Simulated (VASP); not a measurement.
# Si in VASP: relaxation of cell and atoms with PBEsol

Aim: the relaxation of cell and atoms of Si with PBEsol.

All numbers are computed with VASP 6.6.1; they aren't measurements. Logs are shortened: lines on timing, memory, paths and dates and some standing lists are left out, and cuts for length are marked.

## (1) The cell of the first run

The typed cell holds 4 atoms: a = 5.076 Å, b = 5.076 Å, c = 3.557 Å, α = 90.00°, β = 90.00°, γ = 138.91°.

## (2) Relaxation of cell and atoms, PBEsol

File INCAR:

```
  PREC = Accurate
  ENCUT = 500
  EDIFF = 1E-7
  ISMEAR = 0
  SIGMA = 0.1
  LREAL = False
  LASPH = True
  NELM = 120
  ALGO = Normal
  ISIF = 3
  LWAVE = False
  LCHARG = False
  GGA = PS
  IBRION = 2
  NSW = 80
  EDIFFG = -0.01
  GGA_COMPAT = False
  NELMIN = 4
```

File KPOINTS:

```
Automatic mesh
0
Gamma
  12 12 12
```

File POSCAR:

```
Si
1.0
    1.7815155926     -4.7536166992      0.0000000000
    1.7815155926      4.7536166992      0.0000000000
    0.0000000000      0.0000000000      3.5566768322
Si
4
Direct
    0.1329413907      0.8670586093      1.0000204565
    0.6329413907      0.3670586093      0.4999795435
    0.8670586093      0.1329413907     -0.0000204565
    0.3670586093      0.6329413907      0.5000204565
```

Potentials or basis: VASP PAW PBE potentials, release 64 (Si).

The run is started by

```
$ cat potpaw_PBE.64/Si/POTCAR > POTCAR
$ mpirun -np 1 vasp_std > vasp.out
```

OUTCAR:

```text
PREC = Accurate
   ENCUT = 500
   EDIFF = 1E-7
   ISMEAR = 0
   LREAL = False
   LASPH = True
   NELM = 120
   ISIF = 3
   GGA = PS
   IBRION = 2
   NSW = 80
   EDIFFG = -0.01
   NELMIN = 4

 ion  position               nearest neighbor table
   1  0.133  0.867  0.000-   2 2.52   2 2.52   2 2.52   2 2.52   3 2.53   4 2.85   4 2.85   3 2.85
                             3 2.85
   2  0.633  0.367  0.500-   1 2.52   1 2.52   1 2.52   1 2.52   4 2.53   3 2.85   3 2.85   4 2.85
                             4 2.85
   3  0.867  0.133  1.000-   4 2.52   4 2.52   4 2.52   4 2.52   1 2.53   2 2.85   2 2.85   1 2.85
                             1 2.85
   4  0.367  0.633  0.500-   3 2.52   3 2.52   3 2.52   3 2.52   2 2.53   1 2.85   1 2.85   2 2.85
                             2 2.85

  LATTYP: Found a base centered orthorhombic cell.
 ALAT       =     3.5630311852
 B/A-ratio  =     2.6682992386
 C/A-ratio  =     0.9982165879

  Lattice vectors:

 A1 = (   1.7815155926,  -4.7536166992,   0.0000000000)
 A2 = (   1.7815155926,   4.7536166992,   0.0000000000)
 A3 = (   0.0000000000,   0.0000000000,   3.5566768322)

Analysis of symmetry for initial positions (statically):
=====================================================================
 Subroutine PRICEL returns:
 Original cell was already a primitive cell.

 Routine SETGRP: Setting up the symmetry group for a
 base centered orthorhombic supercell.

 Subroutine GETGRP returns: Found  8 space group operations
 (whereof  4 operations were pure point group operations)
 out of a pool of  8 trial point group operations.

The static configuration has the point symmetry C_2h.
 The point group associated with its full space group is D_2h.

Analysis of symmetry for dynamics (positions and initial velocities):
=====================================================================
 Subroutine PRICEL returns:
 Original cell was already a primitive cell.

 Routine SETGRP: Setting up the symmetry group for a
 base centered orthorhombic supercell.

 Subroutine GETGRP returns: Found  8 space group operations
 (whereof  4 operations were pure point group operations)
 out of a pool of  8 trial point group operations.

The dynamic configuration has the point symmetry C_2h.
 The point group associated with its full space group is D_2h.

 Subroutine INISYM returns: Found  8 space group operations
 (whereof  4 operations are pure point group operations),
 and found     1 'primitive' translations

[... 133 lines left out ...]
  volume of cell :       60.24
 maximum number of plane-waves:      1555
 NGX is ok and might be reduce to    40

--------------------------------------- Ionic step        1  -------------------------------------------

 number of electron      16.0000000 magnetization

 Free energy of the ion-electron system (eV)
  ---------------------------------------------------
  ext. energy  EPLUGINS =         0.00000000
  ---------------------------------------------------
  free energy    TOTEN  =       -21.44643214 eV

  energy without entropy =      -21.43621574  energy(sigma->0) =      -21.44132394

------------------------ aborting loop because EDIFF is reached ----------------------------------------

  FORCE on cell =-STRESS in cart. coord.  units (eV):
  Direction    XX          YY          ZZ          XY          YZ          ZX
  --------------------------------------------------------------------------------------
  -------------------------------------------------------------------------------------
  Total        0.1153560      0.6600444      0.0879166      0.0000000      0.0000000      0.0000000
  in kB        3.0680511     17.5547853      2.3382635      0.0000000      0.0000000      0.0000000
  external PRESSURE =       7.6537000 kB  Pullay stress =       0.0000000 kB
[... 95 lines left out ...]
  FREE ENERGIE OF THE ION-ELECTRON SYSTEM (eV)
  ---------------------------------------------------
  free  energy   TOTEN  =       -21.4770318026 eV

  energy  without entropy=      -21.4669514590  energy(sigma->0) =      -21.47199163

[... ionic steps 4 to 10 ...]

--------------------------------------- Ionic step       11  -------------------------------------------

 number of electron      16.0000001 magnetization

------------------------ aborting loop because EDIFF is reached ----------------------------------------
[... 71 lines left out ...]
--------------------------------------- Ionic step       13  -------------------------------------------

 number of electron      16.0000001 magnetization

 Free energy of the ion-electron system (eV)
  ---------------------------------------------------
  ext. energy  EPLUGINS =         0.00000000
  ---------------------------------------------------
  free energy    TOTEN  =       -21.49546873 eV

  energy without entropy =      -21.48677875  energy(sigma->0) =      -21.49112374

 E-fermi :   8.9774     XC(G=0): -10.9264

 val. band max:        8.9705035704   @ k =   0.5000   0.3333   0.4167
 cond. band min:       8.9788733438   @ k =   0.2500   0.2500   0.0833
 fundamental gap:      0.0083697734
 Fermi energy:         8.9774375160

 k-point     1 :       0.0000    0.0000    0.0000
  band No.  band energies     occupation
      1      -4.7180      2.00000
      2       0.1970      2.00000
      3       2.1524      2.00000
      4       5.7934      2.00000
      5       6.4413      2.00000
      6       6.9251      2.00000
      7       7.1972      2.00000
      8       8.8568      1.91192
      9       9.5383      0.00000
     10       9.7530      0.00000
     11      13.3413      0.00000
     12      13.6347      0.00000
[... 331 lines left out ...]
 k-point    24 :      -0.4167    0.1667    0.0000
  band No.  band energies     occupation
      1      -3.5065      2.00000
      2      -1.1356      2.00000
      3       1.8632      2.00000
      4       4.9767      2.00000
      5       5.7633      2.00000
      6       6.8965      2.00000
      7       8.4749      2.00000
      8       8.9084      1.67113
      9       9.7507      0.00000
     10      11.3175      0.00000
     11      12.0414      0.00000
     12      12.2927      0.00000

 [... further k-points ...]

------------------------ aborting loop because EDIFF is reached ----------------------------------------

  FORCE on cell =-STRESS in cart. coord.  units (eV):
  Direction    XX          YY          ZZ          XY          YZ          ZX
  --------------------------------------------------------------------------------------
  -------------------------------------------------------------------------------------
  Total       -0.0191130     -0.0181968      0.0309084      0.0000000      0.0000000      0.0000000
  in kB       -0.4966445     -0.4728368      0.8031437      0.0000000      0.0000000      0.0000000
  external PRESSURE =      -0.0554459 kB  Pullay stress =       0.0000000 kB
[... 19 lines left out ...]
  FREE ENERGIE OF THE ION-ELECTRON SYSTEM (eV)
  ---------------------------------------------------
  free  energy   TOTEN  =       -21.4954687305 eV

  energy  without entropy=      -21.4867787523  energy(sigma->0) =      -21.49112374

 reached required accuracy - stopping structural energy minimisation
```

CONTCAR:

```text
Si
   1.00000000000000
     1.7656105178892669   -4.9461800499444610   -0.0000000000000000
     1.7656105178892669    4.9461800499444610    0.0000000000000000
     0.0000000000000000    0.0000000000000000    3.5301933729108863
  Si
     4
Direct
     0.1265274337635518    0.8734725662364481    0.9999995074250561
     0.6265274337635519    0.3734725662364483    0.5000004925749441
     0.8734725662364481    0.1265274337635518    0.0000004925749440
     0.3734725662364483    0.6265274337635519    0.4999995074250560

  0.00000000E+00  0.00000000E+00  0.00000000E+00
  0.00000000E+00  0.00000000E+00  0.00000000E+00
  0.00000000E+00  0.00000000E+00  0.00000000E+00
  0.00000000E+00  0.00000000E+00  0.00000000E+00
```

Run time: 28 min. Hardware: 1 thread of Oxide Virtual Turin-like, shared host; peak memory 0.28 GiB.

Results:

- Free energy: -21.4955 eV
- Relaxed volume: 15.41 Å³/atom
- Relaxed cell: a = 5.252 Å, b = 5.252 Å, c = 3.530 Å, α = 90.00°, β = 90.00°, γ = 140.71°
- Space group after relaxing (to 0.1 Å): I4/mmm (No. 139)
- Energy gained by relaxing: 12.3 meV/atom
- Ionic steps: 13
- Pressure after relaxing: 0.0 GPa
- Band gap on the k mesh: zero (bands 8 and 9 overlap by 4.33 eV)

Step by step:
```
step  energy change (eV)  largest force (eV/Å)  pressure (GPa)  volume (Å³)
   1              0.0000                0.2522            0.77        60.24
   2             -0.0151                0.1924           -0.10        60.87
   3             -0.0306                0.0707           -1.97        62.43
   4             -0.0393                0.0488           -1.50        62.25
   5             -0.0484                0.0185           -0.41        61.90
   6             -0.0485                0.0314           -0.23        61.85
   7             -0.0485                0.0285           -0.27        61.86
   8             -0.0487                0.0193           -0.18        61.78
   9             -0.0489                0.0024           -0.02        61.64
  10             -0.0489                0.0007           -0.01        61.63
  11             -0.0490                0.0002            0.00        61.63
  12             -0.0490                0.0009            0.02        61.64
  13             -0.0490                0.0006           -0.01        61.66
```

Final structure:
```
Si
1.0
     1.76561   -4.94618    0.00000
     1.76561    4.94618    0.00000
     0.00000    0.00000    3.53019
Si
4
Direct
  0.12653 0.87347 0.00000
  0.62653 0.37347 0.50000
  0.87347 0.12653 0.00000
  0.37347 0.62653 0.50000
```

Caveat: the PAW data sets were made with another functional, which shifts forces and pressure a little.
